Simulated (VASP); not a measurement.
# Nb (Im-3m) in VASP: single point with PBEsol

Aim: the single point of Nb with PBEsol.

Program: VASP 6.6.1. These are calculated values, not measurements. Logs are shortened: lines on timing, memory, paths and dates and some standing lists are left out, and cuts for length are marked.

**1. The cell of the first run**

The structure is cubic, space group Im-3m (No. 229). Conventional cell: a = 3.272 Å, b = 3.272 Å, c = 3.272 Å, α = 90.00°, β = 90.00°, γ = 90.00°. Within 3.7 Å of Nb (site symmetry m-3m) lie 14 Nb at 2.83 to 3.27 Å.

**2. Single point, PBEsol**

INCAR reads:

```
ALGO = Normal ; EDIFF = 1E-6
ENCUT = 500 ; GGA = PS
GGA_COMPAT = F ; ISIF = 2
ISMEAR = 0 ; LASPH = T
LCHARG = F ; LREAL = F
LWAVE = F ; NBANDS = 12
NELM = 120 ; PREC = Accurate
SIGMA = 0.1
```

KPOINTS reads:

```
k-points
0
Gamma
  18 18 18
```

POSCAR reads:

```
Nb
1.0
   -1.6362027020      1.6362027020      1.6362027020
    1.6362027020     -1.6362027020      1.6362027020
    1.6362027020      1.6362027020     -1.6362027020
Nb
1
Direct
    0.0000000000      0.0000000000      0.0000000000
```

Potentials or basis: VASP PAW PBE potentials, release 64 (Nb_sv).

The run is started by

```sh
cat potpaw_PBE.64/Nb_sv/POTCAR > POTCAR
mpirun -np 1 vasp_std > vasp.out
```

OUTCAR:

```text
EDIFF = 1E-6
   ENCUT = 500
   GGA = PS
   ISIF = 2
   ISMEAR = 0
   LASPH = T
   LREAL = F
   NELM = 120
   PREC = Accurate

 ion  position               nearest neighbor table
   1  0.000  0.000  0.000-

  LATTYP: Found a body centered cubic cell.
 ALAT       =     3.2724054040

  Lattice vectors:

 A1 = (  -1.6362027020,   1.6362027020,   1.6362027020)
 A2 = (   1.6362027020,  -1.6362027020,   1.6362027020)
 A3 = (   1.6362027020,   1.6362027020,  -1.6362027020)

Analysis of symmetry for initial positions (statically):
=====================================================================
 Subroutine PRICEL returns:
 Original cell was already a primitive cell.

 Routine SETGRP: Setting up the symmetry group for a
 body centered cubic supercell.

 Subroutine GETGRP returns: Found 48 space group operations
 (whereof 48 operations were pure point group operations)
 out of a pool of 48 trial point group operations.

The static configuration has the point symmetry O_h .

Analysis of symmetry for dynamics (positions and initial velocities):
=====================================================================
 Subroutine PRICEL returns:
 Original cell was already a primitive cell.

 Routine SETGRP: Setting up the symmetry group for a
 body centered cubic supercell.

 Subroutine GETGRP returns: Found 48 space group operations
 (whereof 48 operations were pure point group operations)
 out of a pool of 48 trial point group operations.

The dynamic configuration has the point symmetry O_h .

 Subroutine INISYM returns: Found 48 space group operations
 (whereof 48 operations are pure point group operations),
 and found     1 'primitive' translations

----------------------------------------------------------------------------------------

                                     Primitive cell

  volume of cell :      17.5215

  direct lattice vectors                    reciprocal lattice vectors
    -1.636202702  1.636202702  1.636202702     0.000000000  0.305585610  0.305585610
     1.636202702 -1.636202702  1.636202702     0.305585610  0.000000000  0.305585610
     1.636202702  1.636202702 -1.636202702     0.305585610  0.305585610  0.000000000

  length of vectors
     2.833986211  2.833986211  2.833986211     0.432163313  0.432163313  0.432163313

  position of ions in fractional coordinates (direct lattice)
     0.000000000  0.000000000  0.000000000

  ion indices of the primitive-cell ions
   primitive index   ion index
                 1           1

----------------------------------------------------------------------------------------

 KPOINTS: k-points

Automatic generation of k-mesh.
 Grid dimensions read from file:
 generate k-points for:   18   18   18

 Generating k-lattice:

  Cartesian coordinates                     Fractional coordinates (reciprocal lattice)
     0.000000000  0.016976978  0.016976978     0.055555556  0.000000000  0.000000000
     0.016976978  0.000000000  0.016976978     0.000000000  0.055555556  0.000000000
     0.016976978  0.016976978  0.000000000     0.000000000  0.000000000  0.055555556

  Length of vectors
     0.024009073  0.024009073  0.024009073

  Shift w.r.t. Gamma in fractional coordinates (k-lattice)
     0.000000000  0.000000000  0.000000000

 Subroutine IBZKPT returns following result:
 ===========================================

 Found    195 irreducible k-points:

 Following reciprocal coordinates:
            Coordinates               Weight
  0.000000  0.000000  0.000000      1.000000
  0.055556  0.000000  0.000000     12.000000
  0.111111  0.000000  0.000000     12.000000
  0.166667  0.000000  0.000000     12.000000
  0.222222  0.000000  0.000000     12.000000
  0.277778  0.000000  0.000000     12.000000
[... 16 lines left out ...]
  0.333333  0.111111  0.000000     48.000000
  0.388889  0.111111  0.000000     48.000000
 [... further k-points ...]
   k-points           NKPTS =    195   k-points in BZ     NKDIM =    195   number of bands    NBANDS=     12
   number of dos      NEDOS =    301   number of ions     NIONS =      1
   total plane-waves  NPLWV =  13824
   dimension x,y,z NGX =    24 NGY =   24 NGZ =   24
   dimension x,y,z NGXF=    48 NGYF=   48 NGZF=   48
   ions per type =               1
   NGX,Y,Z   is equivalent  to a cutoff of  14.08, 14.08, 14.08 a.u.
   NGXF,Y,Z  is equivalent  to a cutoff of  28.16, 28.16, 28.16 a.u.
 SYSTEM =  unknown system
   PREC   = accura    normal or accurate (medium, high low for compatibility)
   ISTART =      0    job   : 0-new  1-cont  2-samecut
   ICHARG =      2    charge: 1-file 2-atom 10-const
   ISPIN  =      1    spin polarized calculation?
   LNONCOLLINEAR =      F non collinear calculations
   LSORBIT =      F    spin-orbit coupling
   LASPH  =      T    aspherical Exc in radial PAW
   ENCUT  =  500.0 eV  36.75 Ry    6.06 a.u.   5.17  5.17  5.17*2*pi/ulx,y,z
   NELM   =    120;   NELMIN=  2; NELMDL= -5     # of ELM steps
   EDIFF  = 0.1E-05   stopping-criterion for ELM
   LREAL  =      F    real-space projection
   EDIFFG = 0.1E-04   stopping-criterion for IOM
   NSW    =      0    number of steps for IOM
   IBRION =     -1    ionic relax: 0-MD 1-quasi-New 2-CG
   NFREE  =      0    steps in history (QN), initial steepest desc. (CG)
   ISIF   =      2    stress and relaxation
   ISYM   =      2    0-nonsym 1-usesym 2-fastsym
   POTIM  = 0.5000    time-step for ionic-motion
   TEBEG  =    0.0;   TEEND  =   0.0 temperature during run
   PSTRESS=    0.0 pullay stress
   NELECT =      13.0000    total number of electrons
   NUPDOWN=      -1.0000    fix difference up-down
   EMIN   =  10.00;   EMAX   =-10.00  energy-range for DOS
   EFERMI =   0.00;   METHOD = LEGACY
   ISMEAR =     0;   SIGMA  =   0.10  broadening in eV -4-tet -1-fermi 0-gaus
   EFERMI_NEDOS =   21; number of points for ismear=-14 and -15
   IALGO  =     38    algorithm
   IMIX   =      4    mixing-type and parameters
     AMIX     =   0.40;   BMIX     =  1.00
     AMIX_MAG =   1.60;   BMIX_MAG =  1.00
  volume/ion in A,a.u.               =      17.52       118.24
  Fermi-wavevector in a.u.,A,eV,Ry     =   1.482059  2.800686 29.885184  2.196499
  Thomas-Fermi vector in A             =   2.595892
   LORBIT       =      0    0 simple, 1 ext, 2 COOP (PROOUT), +10 PAW based schemes
   GGA     = PS    functional components
   LHFCALC =     F    Hartree Fock is set to
   AEXX    =    0.0000 exact exchange contribution
   IVDW    =     0    specifies the selected vdW correction
   LEPSILON=     F    determine dielectric tensor
   LRPA    =     F    only Hartree local field effects (RPA)
 non-spin polarized calculation
 Gauss-broadening in eV      SIGMA  =   0.10
  energy-cutoff  :      500.00
  volume of cell :       17.52
 maximum number of plane-waves:       466
 NGX is ok and might be reduce to    24

 number of electron      13.0000001 magnetization

 Free energy of the ion-electron system (eV)
  ---------------------------------------------------
  ext. energy  EPLUGINS =         0.00000000
  ---------------------------------------------------
  free energy    TOTEN  =       -10.95523350 eV

  energy without entropy =      -10.94736648  energy(sigma->0) =      -10.95129999

 E-fermi :  11.4172     XC(G=0): -12.7734

 val. band max:       11.4149356852   @ k =   0.2778   0.1111   0.0556
 cond. band min:      11.4190103007   @ k =   0.3333   0.1667   0.1667
 fundamental gap:      0.0040746155
 Fermi energy:        11.4172317055

 k-point     1 :       0.0000    0.0000    0.0000
  band No.  band energies     occupation
      1     -42.8043      2.00000
      2     -18.0574      2.00000
      3     -18.0574      2.00000
      4     -18.0574      2.00000
      5       5.4116      2.00000
      6      11.7894      0.00000
      7      11.7894      0.00000
      8      11.7894      0.00000
      9      14.7925      0.00000
     10      14.7925      0.00000
     11      25.7203      0.00000
     12      25.7203      0.00000

 k-point     2 :       0.0556    0.0000    0.0000
  band No.  band energies     occupation
      1     -42.7961      2.00000
      2     -18.1062      2.00000
      3     -18.0721      2.00000
      4     -18.0578      2.00000
      5       5.5443      2.00000
      6      11.7063      0.00004
      7      11.7703      0.00000
      8      11.9163      0.00000
      9      14.6607      0.00000
     10      14.7920      0.00000
     11      25.8327      0.00000
     12      25.9495      0.00000

 k-point     3 :       0.1111    0.0000    0.0000
  band No.  band energies     occupation
      1     -42.7726      2.00000
      2     -18.2453      2.00000
      3     -18.1142      2.00000
      4     -18.0591      2.00000
      5       5.9241      2.00000
      6      11.4771      0.39757
      7      11.6895      0.00012
      8      12.2929      0.00000
      9      14.3809      0.00000
     10      14.7979      0.00000
     11      26.1125      0.00000
     12      26.6153      0.00000
[... 286 lines left out ...]
 k-point    23 :       0.3333    0.1111    0.0000
  band No.  band energies     occupation
      1     -42.5506      2.00000
      2     -19.3535      2.00000
      3     -18.5201      2.00000
      4     -18.1346      2.00000
      5       8.0859      2.00000
      6       9.9526      2.00000
      7      12.0148      0.00000
      8      14.5679      0.00000
      9      15.6167      0.00000
     10      17.5620      0.00000
     11      24.2195      0.00000
     12      25.1235      0.00000

 k-point    24 :       0.3889    0.1111    0.0000
  band No.  band energies     occupation
      1     -42.5275      2.00000
      2     -19.4561      2.00000
      3     -18.5688      2.00000
      4     -18.1370      2.00000
      5       7.9815      2.00000
      6       9.8268      2.00000
      7      12.6246      0.00000
      8      14.6901      0.00000
      9      15.8249      0.00000
     10      18.4320      0.00000
     11      23.6488      0.00000
     12      24.2249      0.00000

 [... further k-points ...]

------------------------ aborting loop because EDIFF is reached ----------------------------------------

  FORCE on cell =-STRESS in cart. coord.  units (eV):
  Direction    XX          YY          ZZ          XY          YZ          ZX
  --------------------------------------------------------------------------------------
  -------------------------------------------------------------------------------------
  Total       -0.0390620     -0.0390620     -0.0390620     -0.0000000     -0.0000000      0.0000000
  in kB       -3.5718560     -3.5718560     -3.5718560     -0.0000000     -0.0000000      0.0000000
  external PRESSURE =      -3.5718560 kB  Pullay stress =       0.0000000 kB

 VOLUME and BASIS-vectors are now :
 -----------------------------------------------------------------------------
  energy-cutoff  :      500.00
  volume of cell :       17.52
      direct lattice vectors                 reciprocal lattice vectors
    -1.636202702  1.636202702  1.636202702     0.000000000  0.305585610  0.305585610
     1.636202702 -1.636202702  1.636202702     0.305585610  0.000000000  0.305585610
     1.636202702  1.636202702 -1.636202702     0.305585610  0.305585610  0.000000000

 POSITION                                       TOTAL-FORCE (eV/Angst)
 -----------------------------------------------------------------------------------
      0.00000      0.00000      0.00000         0.000000     -0.000000      0.000000
 -----------------------------------------------------------------------------------
    total drift:                                0.000000      0.000000     -0.000000

  FREE ENERGIE OF THE ION-ELECTRON SYSTEM (eV)
  ---------------------------------------------------
  free  energy   TOTEN  =       -10.9552335026 eV

  energy  without entropy=      -10.9473664755  energy(sigma->0) =      -10.95129999
```

It took 29 s on 1 thread of Intel Xeon 8481C, shared host; peak memory 0.16 GiB.

What came out:

* Free energy: -10.9552 eV
* Pressure: -0.4 GPa
* Band gap on the k mesh: zero (an odd number of electrons rules out a gap without spin polarisation)

Levels at points of the mesh, in eV from the Fermi level:
```tsv
k point	band 2	band 3	band 4	band 5	band 6	band 7	band 8	band 9	band 10	band 11
(0.00, 0.00, 0.00)	-29.47	-29.47	-29.47	-6.01	0.37	0.37	0.37	3.38	3.38	14.30
(0.50, 0.00, 0.00)	-30.97	-29.94	-29.49	-3.84	-1.73	2.44	3.43	4.13	6.66	11.72
(0.50, 0.50, 0.50)	-30.49	-30.49	-30.49	-3.88	-3.88	5.85	5.85	5.85	9.30	9.30
```

Caveat: the PAW data sets were made with another functional, which shifts forces and pressure a little.
